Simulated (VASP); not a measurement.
# MnMoSe2F2 in VASP: single point with PBE+D3(BJ)

Aim: the single point of MnMoSe2F2 with PBE+D3(BJ).

All numbers are computed with VASP 6.6.1; they aren't measurements. Logs are shortened: lines on timing, memory, paths and dates and some standing lists are left out, and cuts for length are marked.

## 1. The cell of the first run

The cell holds a sheet with vacuum, 6 atoms: a = 3.303 Å, b = 3.303 Å, c = 41.053 Å, α = 90.00°, β = 90.00°, γ = 120.00°.

## 2. Single point, PBE+D3(BJ), collinear spin, ferromagnetic start

Input file INCAR:

```
SYSTEM = MnMoSe2F2
PREC = Accurate ; ENCUT = 520
EDIFF = 1E-6 ; ISMEAR = 0
SIGMA = 0.1 ; LREAL = .FALSE.
LASPH = .TRUE. ; NELM = 200
ALGO = Normal ; ISIF = 2
LWAVE = .FALSE. ; LCHARG = .FALSE.
ISPIN = 2 ; MAGMOM = -4 -1 0 0 0 0
LORBIT = 11 ; LMAXMIX = 4
LDIPOL = .TRUE. ; IDIPOL = 3
DIPOL = 0.5 0.5 0.286 ; GGA = PE
IVDW = 12 ; NBANDS = 40
GGA_COMPAT = .FALSE. ; NELMDL = -8
```

Input file KPOINTS:

```
regular mesh
0
G
  6 6 1
  0 0 0
```

Input file POSCAR:

```
MnMoSe2F2
1.0
    3.3025199499     -0.0000000086      0.0000000000
   -1.6512599675      2.8600661774      0.0000000000
    0.0000000000      0.0000000000     41.0530010400
Mn Mo Se F
1 1 2 2
Direct
    0.6666666667      0.3333333333      0.3696815816
    0.0000000000      0.0000000000      0.2095959638
    0.6666666667      0.3333333333      0.2503409729
    0.6666666667      0.3333333333      0.1689171297
    0.3333333333      0.6666666667      0.3932881882
    0.6666666667      0.3333333333      0.3261701096
```

Potentials or basis: VASP PAW PBE potentials, release 64 (Mn_pv, Mo_sv, Se, F).

Started as:

```console
cat potpaw_PBE.64/Mn_pv/POTCAR potpaw_PBE.64/Mo_sv/POTCAR potpaw_PBE.64/Se/POTCAR potpaw_PBE.64/F/POTCAR > POTCAR
mpirun -np 1 vasp_std > vasp.out
```

OUTCAR:

```text
SYSTEM = MnMoSe2F2
   PREC = Accurate
   ENCUT = 520
   EDIFF = 1E-6
   ISMEAR = 0
   LREAL = .FALSE.
   LASPH = .TRUE.
   NELM = 200
   ISIF = 2
   ISPIN = 2
   LORBIT = 11
   GGA = PE
   IVDW = 12
   NELMDL = -8
 IVDW          = 12

 ion  position               nearest neighbor table
   1  0.667  0.333  0.370-   6 1.79   5 2.14   5 2.14   5 2.14
   2  0.000  0.000  0.210-   4 2.53   4 2.53   4 2.53   3 2.54   3 2.54   3 2.54
   3  0.667  0.333  0.250-   2 2.54   2 2.54   2 2.54
   4  0.667  0.333  0.169-   2 2.53   2 2.53   2 2.53
   5  0.333  0.667  0.393-   1 2.14   1 2.14   1 2.14
   6  0.667  0.333  0.326-   1 1.79

  LATTYP: Found a hexagonal cell.
 ALAT       =     3.3025199499
 C/A-ratio  =    12.4308109149

  Lattice vectors:

 A1 = (   3.3025199499,  -0.0000000086,   0.0000000000)
 A2 = (  -1.6512599675,   2.8600661774,   0.0000000000)
 A3 = (   0.0000000000,   0.0000000000,  41.0530010400)

Analysis of symmetry for initial positions (statically):
=====================================================================
 Subroutine PRICEL returns:
 Original cell was already a primitive cell.

 Routine SETGRP: Setting up the symmetry group for a
 hexagonal supercell.

 Subroutine GETGRP returns: Found  6 space group operations
 (whereof  6 operations were pure point group operations)
 out of a pool of 24 trial point group operations.

The static configuration has the point symmetry C_3v.

Analysis of symmetry for dynamics (positions and initial velocities):
=====================================================================
 Subroutine PRICEL returns:
 Original cell was already a primitive cell.

 Routine SETGRP: Setting up the symmetry group for a
 hexagonal supercell.

 Subroutine GETGRP returns: Found  6 space group operations
 (whereof  6 operations were pure point group operations)
 out of a pool of 24 trial point group operations.

The dynamic configuration has the point symmetry C_3v.

Analysis of structural, dynamic, and magnetic symmetry:
=====================================================================
 Subroutine PRICEL returns:
 Original cell was already a primitive cell.

 Routine SETGRP: Setting up the symmetry group for a
 hexagonal supercell.

 Subroutine GETGRP returns: Found  6 space group operations
 (whereof  6 operations were pure point group operations)
 out of a pool of 24 trial point group operations.

The overall configuration has the point symmetry C_3v.

 Subroutine INISYM returns: Found  6 space group operations
 (whereof  6 operations are pure point group operations),
 and found     1 'primitive' translations

----------------------------------------------------------------------------------------

                                     Primitive cell

  volume of cell :     387.7631

  direct lattice vectors                    reciprocal lattice vectors
     3.302519950 -0.000000009  0.000000000     0.302799080  0.174821129  0.000000000
    -1.651259967  2.860066177  0.000000000     0.000000001  0.349642260  0.000000000
     0.000000000  0.000000000 41.053001040     0.000000000  0.000000000  0.024358755

  length of vectors
     3.302519950  3.302519950 41.053001040     0.349642260  0.349642260  0.024358755

  position of ions in fractional coordinates (direct lattice)
     0.666666667  0.333333333  0.369681582
     0.000000000  0.000000000  0.209595964
     0.666666667  0.333333333  0.250340973
     0.666666667  0.333333333  0.168917130
     0.333333333  0.666666667  0.393288188
     0.666666667  0.333333333  0.326170110

  ion indices of the primitive-cell ions
   primitive index   ion index
                 1           1
                 2           2
                 3           3
                 4           4
                 5           5
                 6           6

----------------------------------------------------------------------------------------
[... 27 lines left out ...]
  0.000000  0.000000  0.000000      1.000000
  0.166667  0.000000  0.000000      6.000000
  0.333333  0.000000  0.000000      6.000000
  0.500000  0.000000  0.000000      3.000000
  0.166667  0.166667  0.000000      6.000000
  0.333333  0.166667  0.000000     12.000000
  0.333333  0.333333  0.000000      2.000000
   k-points           NKPTS =      7   k-points in BZ     NKDIM =      7   number of bands    NBANDS=     40
   number of dos      NEDOS =    301   number of ions     NIONS =      6
   total plane-waves  NPLWV = 250880
   dimension x,y,z NGX =    28 NGY =   28 NGZ =  320
   dimension x,y,z NGXF=    56 NGYF=   56 NGZF=  640
   ions per type =               1   1   2   2
   NGX,Y,Z   is equivalent  to a cutoff of  14.09, 14.09, 12.96 a.u.
   NGXF,Y,Z  is equivalent  to a cutoff of  28.19, 28.19, 25.92 a.u.
 SYSTEM =  MnMoSe2F2
   PREC   = accura    normal or accurate (medium, high low for compatibility)
   ISTART =      0    job   : 0-new  1-cont  2-samecut
   ICHARG =      2    charge: 1-file 2-atom 10-const
   ISPIN  =      2    spin polarized calculation?
   LNONCOLLINEAR =      F non collinear calculations
   LSORBIT =      F    spin-orbit coupling
   LASPH  =      T    aspherical Exc in radial PAW
   ENCUT  =  520.0 eV  38.22 Ry    6.18 a.u.   6.14  6.14 76.33*2*pi/ulx,y,z
   NELM   =    200;   NELMIN=  2; NELMDL= -8     # of ELM steps
   EDIFF  = 0.1E-05   stopping-criterion for ELM
   LREAL  =      F    real-space projection
[... 7 lines left out ...]
   TEBEG  =    0.0;   TEEND  =   0.0 temperature during run
   PSTRESS=    0.0 pullay stress
   NELECT =      53.0000    total number of electrons
   NUPDOWN=      -1.0000    fix difference up-down
   EMIN   =  10.00;   EMAX   =-10.00  energy-range for DOS
   EFERMI =   0.00;   METHOD = LEGACY
   ISMEAR =     0;   SIGMA  =   0.10  broadening in eV -4-tet -1-fermi 0-gaus
   EFERMI_NEDOS =   21; number of points for ismear=-14 and -15
   IALGO  =     38    algorithm
   IMIX   =      4    mixing-type and parameters
     AMIX     =   0.40;   BMIX     =  1.00
     AMIX_MAG =   1.60;   BMIX_MAG =  1.00
  volume/ion in A,a.u.               =      64.63       436.13
  Fermi-wavevector in a.u.,A,eV,Ry     =   0.843292  1.593591  9.675666  0.711141
  Thomas-Fermi vector in A             =   1.958136
   LORBIT       =     11    0 simple, 1 ext, 2 COOP (PROOUT), +10 PAW based schemes
   GGA     = PE    functional components
   LHFCALC =     F    Hartree Fock is set to
   AEXX    =    0.0000 exact exchange contribution
   IVDW    =    12    specifies the selected vdW correction
   LEPSILON=     F    determine dielectric tensor
   LRPA    =     F    only Hartree local field effects (RPA)
 spin polarized calculation
 Gauss-broadening in eV      SIGMA  =   0.10
  energy-cutoff  :      520.00
  volume of cell :      387.76
 maximum number of plane-waves:     10524
 NGX is ok and might be reduce to    28

 dipolmoment           0.000000      0.000000      0.083589 electrons x Angstroem

 number of electron      53.0000007 magnetization      -4.9357524

 dipolmoment           0.000000      0.000000     -0.087927 electrons x Angstroem

 Free energy of the ion-electron system (eV)
  ---------------------------------------------------
  ext. energy  EPLUGINS =         0.00000000
  ---------------------------------------------------
  free energy    TOTEN  =       -38.09771605 eV

  energy without entropy =      -38.08979231  energy(sigma->0) =      -38.09375418

 E-fermi :  -2.0224     XC(G=0):  -3.0300

 val. band max:       -2.1944595719   @ k =   0.0000   0.0000   0.0000
 cond. band min:      -2.0103664393   @ k =   0.3333   0.3333   0.0000
 fundamental gap:      0.1840931326
 Fermi energy:        -2.0224252725

 spin component 1

 k-point     1 :       0.0000    0.0000    0.0000
  band No.  band energies     occupation
      1     -62.8489      1.00000
      2     -48.5493      1.00000
      3     -48.5493      1.00000
      4     -48.4443      1.00000
      5     -36.9871      1.00000
      6     -36.8343      1.00000
[... 276 lines left out ...]
     37       5.0863      0.00000
     38       5.4980      0.00000
 Fermi energy:        -2.0224252725

 spin component 2

 k-point     1 :       0.0000    0.0000    0.0000
  band No.  band energies     occupation
      1     -62.8465      1.00000
      2     -53.2596      1.00000
      3     -53.2596      1.00000
      4     -53.0268      1.00000
      5     -36.9826      1.00000
      6     -36.8324      1.00000
[... 276 lines left out ...]
     37       4.6518      0.00000
     38       4.9338      0.00000
 [bands above 38 left out]

------------------------ aborting loop because EDIFF is reached ----------------------------------------

 vacuum level on the upper side and lower side of the slab       (xc-potential included)        -0.820         0.848

 Edisp (eV)   -1.38992

 E8    (eV) :    -0.6057

  FORCE on cell =-STRESS in cart. coord.  units (eV):
  Direction    XX          YY          ZZ          XY          YZ          ZX
  --------------------------------------------------------------------------------------
  -------------------------------------------------------------------------------------
  Total       0.03165     0.03165     0.32486     0.00000     0.00000     0.00000
  in kB       0.13076     0.13076     1.34227     0.00000     0.00000     0.00000
  external pressure =        0.53 kB  Pullay stress =        0.00 kB

 VOLUME and BASIS-vectors are now :
 -----------------------------------------------------------------------------
  energy-cutoff  :      520.00
  volume of cell :      387.76
      direct lattice vectors                 reciprocal lattice vectors
     3.302519950 -0.000000009  0.000000000     0.302799080  0.174821129  0.000000000
    -1.651259967  2.860066177  0.000000000     0.000000001  0.349642260  0.000000000
     0.000000000  0.000000000 41.053001040     0.000000000  0.000000000  0.024358755

 POSITION                                       TOTAL-FORCE (eV/Angst)
 -----------------------------------------------------------------------------------
      1.65126      0.95336     15.17654         0.000000     -0.000000      0.169059
      0.00000      0.00000      8.60454        -0.000000      0.000000     -0.003927
      1.65126      0.95336     10.27725         0.000000      0.000000      0.033430
      1.65126      0.95336      6.93456        -0.000000      0.000000     -0.025434
      0.00000      1.90671     16.14566        -0.000000      0.000000      0.014970
      1.65126      0.95336     13.39026        -0.000000      0.000000     -0.188097
 -----------------------------------------------------------------------------------
    total drift:                               -0.000001      0.000001      0.001445

  FREE ENERGIE OF THE ION-ELECTRON SYSTEM (eV)
  ---------------------------------------------------
  free  energy   TOTEN  =       -39.4876393306 eV

  energy  without entropy=      -39.4797155925  energy(sigma->0) =      -39.48367746

 vacuum level on the upper side and lower side of the slab         1.680         3.363

 total charge

# of ion       s       p       d       tot
------------------------------------------
    1        0.228   6.184   4.997  11.409
    2        2.273   6.184   3.930  12.387
    3        1.486   2.304   0.062   3.853
    4        1.478   2.328   0.062   3.867
    5        1.739   4.336   0.000   6.075
    6        1.745   4.301   0.000   6.046
--------------------------------------------------
tot          8.949  25.637   9.050  43.636

 magnetization (x)

# of ion       s       p       d       tot
------------------------------------------
    1       -0.047  -0.039  -4.262  -4.348
    2        0.000   0.000   0.004   0.004
    3        0.000   0.003  -0.000   0.003
    4        0.000  -0.000   0.000  -0.000
    5       -0.008  -0.103   0.000  -0.111
    6       -0.002  -0.141   0.000  -0.142
--------------------------------------------------
tot         -0.056  -0.279  -4.259  -4.594
```

It took 23 min on 1 thread of Intel Xeon 8259CL, shared host; peak memory 0.86 GiB.

Results:

```
Free energy                                           : -39.4876 eV
Largest force                                         : 0.188 eV/Å
Net moment                                            : -4.94 μB per cell
Site moments                                          : Mn -4.35; Mo +0.00; Se +0.00, -0.00; F -0.11, -0.14 μB
Valence electrons inside the program's atomic spheres : Mn 11.41; Mo 12.39; Se 3.85, 3.87; F 6.08, 6.05
Dispersion energy per atom                            : -0.232 eV
```

Forces on the atoms (eV/Å):
```
Mn   0.000  0.000  0.169
Mo   0.000  0.000 -0.004
Se   0.000  0.000  0.033
Se   0.000  0.000 -0.025
F    0.000  0.000  0.015
F    0.000  0.000 -0.188
```

Levels at points of the mesh, in eV from the Fermi level:
Spin up:
```tsv
k point	band 22	band 23	band 24	band 25	band 26	band 27
(0.00, 0.00, 0.00)	-1.11	-1.11	-0.35	-0.17	0.82	0.82
(0.50, 0.00, 0.00)	-1.79	-0.65	-0.60	0.13	1.26	1.29
```
Spin down:
```tsv
k point	band 27	band 28	band 29	band 30	band 31	band 32
(0.00, 0.00, 0.00)	-1.11	-1.11	-0.25	0.21	2.91	2.91
(0.50, 0.00, 0.00)	-1.61	-0.64	-0.60	1.92	2.36	3.33
```

Caveat: the k points lie up to 0.37 Å⁻¹ apart; semilocal functionals often make such compounds metallic where correlation or magnetic order opens a gap, which also shifts bond lengths. With open d or f shells a metallic result of PBE can be an artefact of self-interaction; +U or a hybrid may open a gap.
